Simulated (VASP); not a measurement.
# PtSe2 (R-3m) in VASP: a series of runs, part 2 of 2

VASP 6.6.1.

### 3 Single point, r2SCAN

Contents of POSCAR:

```
PtSe2
1.0
    1.8457016919      1.0656163687      5.7607123393
   -1.8457016919      1.0656163687      5.7607123393
    0.0000000000     -2.1312327373      5.7607123393
Pt Se
1 2
Direct
    0.0000000000      0.0000000000      0.0000000000
    0.2567812155      0.2567812155      0.2567812155
    0.7432187845      0.7432187845      0.7432187845
```

Contents of INCAR.step1:

```
ALGO = Normal ; EDIFF = 1E-5
ENCUT = 550 ; GGA = PE
GGA_COMPAT = F ; ISMEAR = 0
LASPH = T ; LCHARG = F
LREAL = F ; LWAVE = T
NBANDS = 18 ; NELM = 120
PREC = Accurate ; SIGMA = 0.01
```

Contents of INCAR.step2:

```
ALGO = Normal ; EDIFF = 1E-6
ENCUT = 550 ; GGA_COMPAT = F
ISIF = 2 ; ISMEAR = 0
ISTART = 1 ; LASPH = T
LCHARG = T ; LELF = T
LMIXTAU = T ; LREAL = F
LVHAR = T ; LWAVE = F
METAGGA = R2SCAN ; NBANDS = 18
NELM = 120 ; PREC = Accurate
SIGMA = 0.01
```

Contents of KPOINTS:

```
k-points
0
Gamma
  4 4 4
```

Potentials or basis: VASP PAW PBE potentials, release 64 (Pt, Se).

On the command line:

```bash
cat potpaw_PBE.64/Pt/POTCAR potpaw_PBE.64/Se/POTCAR > POTCAR
cp INCAR.step1 INCAR
mpirun -np 1 vasp_std > vasp.out
cp INCAR.step2 INCAR
mpirun -np 1 vasp_std > vasp.out
```

OUTCAR:

```text
EDIFF = 1E-6
   ENCUT = 550
   ISIF = 2
   ISMEAR = 0
   ISTART = 1
   LASPH = T
   LREAL = F
   METAGGA = R2SCAN
   NELM = 120
   PREC = Accurate

 ion  position               nearest neighbor table
   1  0.000  0.000  0.000-   3 2.51   2 2.51   3 2.51   3 2.51   2 2.51   2 2.51
   2  0.257  0.257  0.257-   1 2.51   1 2.51   1 2.51
   3  0.743  0.743  0.743-   1 2.51   1 2.51   1 2.51

  LATTYP: Found a trigonal (rhomboedric) cell.
 ALAT       =     6.1423089825
 COS(alpha) =     0.8194116635

  Lattice vectors:

 A1 = (   1.8457016919,   1.0656163687,   5.7607123393)
 A2 = (  -1.8457016919,   1.0656163687,   5.7607123393)
 A3 = (   0.0000000000,  -2.1312327373,   5.7607123393)

Analysis of symmetry for initial positions (statically):
=====================================================================
 Subroutine PRICEL returns:
 Original cell was already a primitive cell.

 Routine SETGRP: Setting up the symmetry group for a
[... 155 lines left out ...]
  free energy    TOTEN  =       -81.46497667 eV

  energy without entropy =      -81.46497667  energy(sigma->0) =      -81.46497667

 E-fermi :   4.7078     XC(G=0): -10.5269

 val. band max:        4.6042077932   @ k =   0.0000   0.0000   0.0000
 cond. band min:       5.1252765166   @ k =  -0.2500   0.2500   0.0000
 fundamental gap:      0.5210687235
 Fermi energy:         4.7078405901

 k-point     1 :       0.0000    0.0000    0.0000
  band No.  band energies     occupation
      1     -10.7941      2.00000
      2      -8.6021      2.00000
      3      -1.9509      2.00000
      4      -1.3810      2.00000
      5      -1.3810      2.00000
      6       0.9078      2.00000
[... 250 lines left out ...]
      5      -0.9827      2.00000
      6       0.9115      2.00000
[... 10 lines left out ...]
     17      13.1545      0.00000
     18      14.2037      0.00000

------------------------ aborting loop because EDIFF is reached ----------------------------------------

  FORCE on cell =-STRESS in cart. coord.  units (eV):
  Direction    XX          YY          ZZ          XY          YZ          ZX
  --------------------------------------------------------------------------------------
  -------------------------------------------------------------------------------------
  Total        0.6669437      0.6669437      0.3426980      0.0000000      0.0000000      0.0000000
  in kB       15.7184580     15.7184580      8.0766703      0.0000000      0.0000000      0.0000000
  external PRESSURE =      13.1711954 kB  Pullay stress =       0.0000000 kB

 VOLUME and BASIS-vectors are now :
 -----------------------------------------------------------------------------
  energy-cutoff  :      550.00
  volume of cell :       67.98
      direct lattice vectors                 reciprocal lattice vectors
     1.845701692  1.065616369  5.760712339     0.270899681  0.156404004  0.057863214
    -1.845701692  1.065616369  5.760712339    -0.270899681  0.156404004  0.057863214
     0.000000000 -2.131232737  5.760712339     0.000000000 -0.312808008  0.057863214

 POSITION                                       TOTAL-FORCE (eV/Angst)
 -----------------------------------------------------------------------------------
      0.00000      0.00000      0.00000         0.000000      0.000000     -0.000000
      0.00000      0.00000      4.43773         0.000000     -0.000000     -0.015629
      0.00000      0.00000     12.84441         0.000000      0.000000      0.015629
 -----------------------------------------------------------------------------------
    total drift:                                0.000000     -0.000000     -0.000000

  FREE ENERGIE OF THE ION-ELECTRON SYSTEM (eV)
  ---------------------------------------------------
  free  energy   TOTEN  =       -81.4649766735 eV

  energy  without entropy=      -81.4649766735  energy(sigma->0) =      -81.46497667
```

OSZICAR.step1:

```text
N       E                     dE             d eps       ncg     rms          rms(c)
DAV:   1     0.114018663271E+03    0.11402E+03   -0.10181E+04   468   0.111E+03
DAV:   2    -0.958629856160E+01   -0.12360E+03   -0.11919E+03   574   0.213E+02
DAV:   3    -0.150341085831E+02   -0.54478E+01   -0.54133E+01   578   0.447E+01
DAV:   4    -0.150793658234E+02   -0.45257E-01   -0.45239E-01   576   0.442E+00
DAV:   5    -0.150799949659E+02   -0.62914E-03   -0.62911E-03   574   0.486E-01    0.127E+01
DAV:   6    -0.144462042171E+02    0.63379E+00   -0.39195E+00   494   0.182E+01    0.714E+00
DAV:   7    -0.142521733975E+02    0.19403E+00   -0.80179E-01   490   0.845E+00    0.373E+00
DAV:   8    -0.142333960169E+02    0.18777E-01   -0.47982E-02   532   0.159E+00    0.754E-01
DAV:   9    -0.142310836125E+02    0.23124E-02   -0.74503E-03   556   0.819E-01    0.181E-01
DAV:  10    -0.142313917963E+02   -0.30818E-03   -0.13610E-03   516   0.228E-01    0.506E-02
DAV:  11    -0.142313966280E+02   -0.48317E-05   -0.61465E-05   600   0.629E-02
   1 F= -.14231397E+02 E0= -.14231397E+02  d E =-.433307E-38
```

It took 3.4 min on 1 thread of AMD EPYC 7R43 (Zen 3), shared host; peak memory 0.31 GiB.

Results:

* Free energy: -81.4650 eV
* Pressure: 1.3 GPa
* Largest force: 0.016 eV/Å
* Band gap on the k mesh: 0.52 eV (least direct gap 1.00 eV)

Forces in eV/Å, atoms in the order of the input:
```
Pt   0.000  0.000  0.000
Se   0.000  0.000 -0.016
Se   0.000  0.000  0.016
```

Levels at points of the mesh, in eV from the valence-band top:
| k point | band 7 | band 8 | band 9 | band 10 | band 11 | band 12 | band 13 | band 14 | band 15 | band 16 |
| --- | --- | --- | --- | --- | --- | --- | --- | --- | --- | --- |
| (0.00, 0.00, 0.00) | -3.70 | -2.23 | -0.56 | -0.56 | 0.00 | 2.42 | 2.42 | 4.95 | 5.17 | 8.06 |
| (0.50, 0.00, 0.00) | -3.13 | -3.05 | -2.68 | -2.51 | -2.40 | 1.53 | 1.97 | 5.39 | 6.14 | 8.65 |
| (0.50, 0.50, 0.00) | -3.15 | -3.13 | -2.75 | -2.65 | -1.83 | 2.52 | 2.55 | 3.66 | 5.82 | 8.37 |
| (0.50, 0.50, 0.50) | -3.69 | -2.30 | -1.65 | -0.75 | -0.75 | 2.61 | 2.61 | 5.64 | 6.78 | 8.55 |

Caveat: the k points lie up to 0.50 Å⁻¹ apart; the PAW data sets were made with another functional, which shifts forces and pressure a little; spin-orbit coupling is left out, which moves the levels of the heavy elements.

### 4 Single point, PBE

Contents of INCAR:

```
ALGO = Normal ; EDIFF = 1E-6
ENCUT = 500 ; GGA = PE
GGA_COMPAT = False ; ISIF = 2
ISMEAR = 0 ; LASPH = True
LCHARG = False ; LREAL = False
LWAVE = False ; NBANDS = 18
NELM = 120 ; PREC = Accurate
SIGMA = 0.01
```

Contents of KPOINTS:

```
k-points
0
Gamma
  8 8 8
```

POSCAR is that of step 3.

On the command line:

```bash
cat potpaw_PBE.64/Pt/POTCAR potpaw_PBE.64/Se/POTCAR > POTCAR
mpirun -np 1 vasp_std > vasp.out
```

It took 3.8 min on 1 thread of AMD EPYC 7R43 (Zen 3), shared host; peak memory 0.3 GiB.

Results (log left out):

```
Free energy            : -14.2470 eV
Pressure               : 3.6 GPa
Largest force          : 0.136 eV/Å
Band gap on the k mesh : 0.38 eV (least direct gap 0.78 eV)
```

Forces in eV/Å, atoms in the order of the input:
```
Pt   0.000  0.000  0.000
Se   0.000  0.000 -0.136
Se   0.000  0.000  0.136
```

Stress tensor (GPa, compression positive):
```
4.10 0.00 0.00
0.00 4.10 0.00
0.00 0.00 2.63
```

Levels at points of the mesh, in eV from the valence-band top:
| k point | band 8 | band 9 | band 10 | band 11 | band 12 | band 13 | band 14 | band 15 |
| --- | --- | --- | --- | --- | --- | --- | --- | --- |
| (0.00, 0.00, 0.00) | -2.14 | -0.53 | -0.53 | 0.00 | 2.27 | 2.27 | 4.31 | 4.64 |
| (0.50, 0.00, 0.00) | -2.92 | -2.56 | -2.46 | -2.32 | 1.35 | 1.82 | 5.02 | 5.66 |
| (0.50, 0.50, 0.00) | -2.94 | -2.62 | -2.56 | -1.77 | 2.37 | 2.39 | 3.33 | 5.22 |
| (0.50, 0.50, 0.50) | -2.28 | -1.63 | -0.72 | -0.72 | 2.46 | 2.46 | 5.10 | 6.21 |

Caveat: the cell stands under pressure; spin-orbit coupling is left out, which moves the levels of the heavy elements. A k mesh can miss the band edges.

### 5 Summary

```tsv
level	potentials or basis	k mesh	cutoff (eV)	gap on the mesh (eV)	pressure (GPa)	largest force (eV/Å)
LDA	VASP PAW LDA potentials, release 64 (Pt, Se)	4 × 4 × 4	500	0.30	-2.7	0.32
r2SCAN	VASP PAW PBE potentials, release 64 (Pt, Se)	4 × 4 × 4	550	0.52	1.3	0.02
PBE	VASP PAW PBE potentials, release 64 (Pt, Se)	8 × 8 × 8	500	0.38	3.6	0.14
```

Alike in all rows: task single point; no spin polarisation; cell as given; smearing gaussian 0.01 eV.

Caveats: some runs use coarse meshes; spin-orbit coupling is left out, which moves the levels of the heavy elements; the PAW data sets were made with another functional, which shifts forces and pressure a little (at least some runs); the cell stands under pressure (at least some runs).

Absolute energies hang on the potentials; compare differences alone.
